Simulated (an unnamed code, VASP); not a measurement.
**One calculation of SiSnTeSe3, two programs**

```
Si Sn Te Se
1.0
     7.29237    0.00000    0.00000
    -3.64619    6.31538    0.00000
     0.00000    0.00000    5.26055
Si Sn Te Se
1 1 1 3
Direct
  0.00000 0.00000 0.00000
  0.33333 0.66667 0.50000
  0.00000 0.00000 0.50000
  0.53463 0.46537 0.50000
  0.53463 0.06927 0.50000
  0.93073 0.46537 0.50000
```

Alike in both runs: functional PBE; k mesh 6 × 6 × 8; occupations gaussian, width 0.1 eV; no spin polarisation.

The unnamed code relaxed the structure, and its values are those at the end. VASP's run is a single point on that final structure, the one shown.

|  | VASP | unnamed code |
| --- | --- | --- |
| version | VASP 6.6.1 | unnamed code |
| potentials or method | VASP PAW PBE potentials, release 64 (Si, Sn_d, Te, Se) | scalar-relativistic, plane waves, PAW |
| plane-wave cutoff (eV) | 520 | 420 |
| valence electrons in the cell | 42 | 82 |

```tsv
	VASP	unnamed code	unnamed code less VASP
gap on the k mesh at the Fermi level (eV)	none	none	-
pressure (GPa)	0.0	0.0	-0.01
```

A gap of «none» marks a metal or a gap that the smearing closes. With one functional, cell and mesh, what is left measures potentials, basis and numerics. VASP's potentials hold 42 valence electrons a cell and the unnamed code's 82, so a difference there can come from the potentials and not from the codes.

Spin-orbit coupling is off throughout.

How long it took:

|  | unnamed code | VASP |
| --- | --- | --- |
| wall time | 258 s | not given |
| run on | 1 thread | 1 core |
| processor | Arm Neoverse V1 | virtual AMD Turin |
| launch command | `dft run input.yaml --threads 1 --pin off --max-ram 2560MiB --backend cpu --events-out ev --progress --plain --runs-dir out` | `mpirun -np 1 vasp_std > vasp.out` |

Each time is that of a single run on a host shared with other jobs, which can slow it. The unnamed code's time covers its whole relaxation, of 5 steps. The unnamed code was a development build. These times show the scale of the cost.
